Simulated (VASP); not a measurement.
ZrSe2: single point with PBEsol

The system is ZrSe2, a slab with vacuum.

```xyz
3
Lattice="3.7391 0.0000 0.0000 -1.8695 3.2381 0.0000 0.0000 0.0000 18.0000" Properties=species:S:1:pos:R:3 pbc="T T T"
Zr    0.0000    0.0000    9.0000
Se    0.0000    2.1587   10.5785
Se    1.8695    1.0794    7.4215
```

| Property | Result |
| --- | --- |
| Program | VASP 6.6.1 |
| Task | single point |
| Functional | PBEsol |
| Potentials or basis | VASP PAW PBE potentials, release 64 (Zr_sv, Se) |
| Cutoff | 400 eV |
| k mesh | 9 × 9 × 1 |
| Occupations | fermi-dirac, width 0.05 eV |
| Spin | no spin polarisation |
| Dipole correction | no |
| Further INCAR settings | ALGO = Normal; EDIFF = 1e-06; NBANDS = 19; NELMDL = -8 |

| Item | Value |
| --- | --- |
| Largest force | 0.030 eV/Å |
| Band gap on the k mesh | 0.35 eV (least direct gap 1.06 eV) |

Forces in eV/Å, atoms in the order of the input:
```
Zr   0.000  0.000  0.000
Se   0.000  0.000  0.030
Se   0.000  0.000 -0.030
```

Levels at points of the mesh, in eV from the valence-band top:
```
           k point  band 8  band 9  band 10  band 11  band 12  band 13  band 14  band 15  band 16  band 17
(0.00, 0.00, 0.00)   -2.59   -2.59    -1.27     0.00     0.00     1.06     1.06     1.62     4.52     4.58
```

It took 60 s on 1 thread of Intel(R) Xeon(R) Processor (Emerald Rapids), on a shared host, peak memory 0.25 GiB.

Caveat: there is no dipole correction, which matters where the two faces differ; semilocal functionals underestimate gaps, and a narrow one can read as zero; the PAW data sets were made with another functional, which shifts forces and pressure a little.
